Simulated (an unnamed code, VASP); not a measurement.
## Two plane-wave programs on ZnSe

File INCAR:

```
SYSTEM = ZnSe
  ALGO = Normal
  EDIFF = 1E-6
  ENCUT = 520
  ISIF = 2
  ISMEAR = 0
  LASPH = .TRUE.
  LCHARG = .TRUE.
  LELF = .TRUE.
  LREAL = .FALSE.
  LVHAR = .TRUE.
  LWAVE = .FALSE.
  NBANDS = 16
  NELM = 100
  PREC = Accurate
  SIGMA = 0.05
```

The input KPOINTS:

```
k-points
0
G
  10 10 10
  0 0 0
```

File POSCAR:

```
ZnSe
1.0
    0.0000000000      2.6675118849      2.6675118849
    2.6675118849      0.0000000000      2.6675118849
    2.6675118849      2.6675118849      0.0000000000
Zn Se
1 1
Direct
    0.0000000000      0.0000000000      0.0000000000
    0.7500000000      0.7500000000      0.7500000000
```

Input for the unnamed code:

```yaml
crystal:
  lattice:
    - [0.0, 2.6675118849, 2.6675118849]
    - [2.6675118849, 0.0, 2.6675118849]
    - [2.6675118849, 2.6675118849, 0.0]
  atoms:
    - { symbol: Zn, position: [0.0, 0.0, 0.0] }
    - { symbol: Se, position: [0.75, 0.75, 0.75] }
basis:
  ecutwfc: 520.0
kpoints:
  mp_grid: { grid: [10, 10, 10] }
hamiltonian:
  xc: lda
  pseudopotentials: { kind: paw, paw: { folder: soft_1 } }
scf:
  occupations: { method: gaussian, width: 0.05 }
output:
  forces: true
  stress: true
  eigenvalues: true
```

Alike in both runs: task single point; functional LDA; k mesh 10 × 10 × 10; occupations gaussian, width 0.05 eV; no spin polarisation.

|  | VASP | unnamed code |
| --- | --- | --- |
| version | VASP 6.6.1 | unnamed code |
| potentials or method | VASP PAW LDA potentials, release 64 (Zn, Se), cutoff 520 eV | scalar-relativistic, plane waves, PAW |
| valence electrons in the cell | 18 | 28 |

```csv
,VASP,unnamed code,unnamed code less VASP
gap on the k mesh at the Fermi level (eV),1.86,1.80,-0.055
least direct gap on the mesh (eV),1.86,1.80,-0.055
pressure (GPa),12.9,12.3,-0.64
```

LDA's correlation is that of Perdew and Zunger in VASP and of Perdew and Wang (1992) in the unnamed code. VASP's potentials hold 18 valence electrons a cell and the unnamed code's 28, so a difference there can come from the potentials and not from the codes.

How long it took:

|  | unnamed code | VASP |
| --- | --- | --- |
| wall time | 2.4 s | not given |
| run on | 1 thread | 1 core |
| processor | Intel Xeon 6975P-C (Granite Rapids) | Intel Xeon 6975P-C (Granite Rapids) |
| launch command | `dft run input.yaml --threads 1 --pin off --max-ram 2048MiB --backend cpu --events-out ev --progress --plain --runs-dir out` | `mpirun -np 1 vasp_std > vasp.out` |

Each time is that of a single run on a shared host, so it is rough. A run may also have computed things that aren't shown. The unnamed code was a development build. These times show the scale of the cost.
